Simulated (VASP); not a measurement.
Write the native input for VASP 6.6.1 that does the following.

* Task: electric field gradients
* Functional: PBE
* Potentials or basis: VASP PAW PBE potentials, release 64 (N)
* Cutoff: 520 eV
* k mesh: 20 × 20 × 20
* Occupations: fermi-dirac, width 0.05 eV
* Spin: no spin polarisation
* Dipole correction: no
* Further INCAR settings: ALGO = Normal; EDIFF = 1e-08; NBANDS = 8

The structure of N lies in POSCAR:

```
N
1.0
    0.0000000000      1.5860632642      1.5860632642
    1.5860632642      0.0000000000      1.5860632642
    1.5860632642      1.5860632642      0.0000000000
N
1
Direct
    0.0000000000      0.0000000000      0.0000000000
```

This cell differs from its parent crystal: volume scaled by 1.05.

These files were run (other wordings do the same):

INCAR

```
PREC = Accurate
ENCUT = 520
EDIFF = 1E-8
ISMEAR = -1
SIGMA = 0.05
LREAL = F
LASPH = T
NELM = 100
ALGO = Normal
ISIF = 2
LWAVE = F
LCHARG = F
GGA = PE
LEFG = T
NBANDS = 8
```

KPOINTS

```
regular mesh
0
Gamma
  20 20 20
```

Potentials or basis: VASP PAW PBE potentials, release 64 (N).

Launch:

```bash
$ cat potpaw_PBE.64/N/POTCAR > POTCAR
$ mpirun -np 1 vasp_std > vasp.out
```

It gave:

| Item | Value |
| --- | --- |
| Pressure | -8.0 GPa |

Caveat: without QUAD_EFG the Cq values of the log hold for a quadrupole moment of 1 mb, not for the nuclei.

It took 12 s on 1 thread of Intel(R) Xeon(R) Platinum 8488C (Sapphire Rapids), with other jobs on the host, peak memory 0.12 GiB.
